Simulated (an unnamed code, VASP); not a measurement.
**Two plane-wave programs on AsP**

```
P As
1.0
     3.43400    0.00000    0.00000
    -1.71700    2.97393    0.00000
     0.00000    0.00000   28.00000
P As
1 1
Direct
  0.33333 0.66667 0.52532
  0.66667 0.33333 0.47468
```

Alike in both runs: task single point; functional PBE; dispersion D3(BJ); k mesh 9 × 9 × 1; occupations gaussian, width 0.02 eV; no spin polarisation.

```csv
,VASP,unnamed code
version,VASP 6.6.1,unnamed code
potentials or method,"VASP PAW PBE potentials, release 64 (P, As)","scalar-relativistic, plane waves, PAW"
plane-wave cutoff (eV),400,420
valence electrons in the cell,10,20
```

```tsv
	VASP	unnamed code	unnamed code less VASP
gap on the k mesh at the Fermi level (eV)	1.34	1.34	-0.003
least direct gap on the mesh (eV)	2.49	2.48	-0.005
rms of the force components (eV/Å)	0.752	0.761	+0.0095
```

Atom by atom the forces differ by 0.009 eV/Å (rms over components). VASP's potentials hold 10 valence electrons a cell and the unnamed code's 20, so a difference there can come from the potentials and not from the codes.

Cost of the runs:

|  | VASP | unnamed code |
| --- | --- | --- |
| wall time | not given | 3.4 s |
| run on | 1 core | 1 thread |
| processor | Intel Xeon Platinum 8488C (Sapphire Rapids) | Intel Xeon Platinum 8559C (Emerald Rapids) |
| launch command | `mpirun -np 1 vasp_std > vasp.out` | `dft run input.yaml --threads 1 --pin off --max-ram 3072MiB --backend cpu --events-out ev --progress --plain --runs-dir out` |

Each time is that of a single run on a host shared with other jobs, which can slow it. A run may also have computed things that aren't shown. The unnamed code was a development build. These times show the scale of the cost.
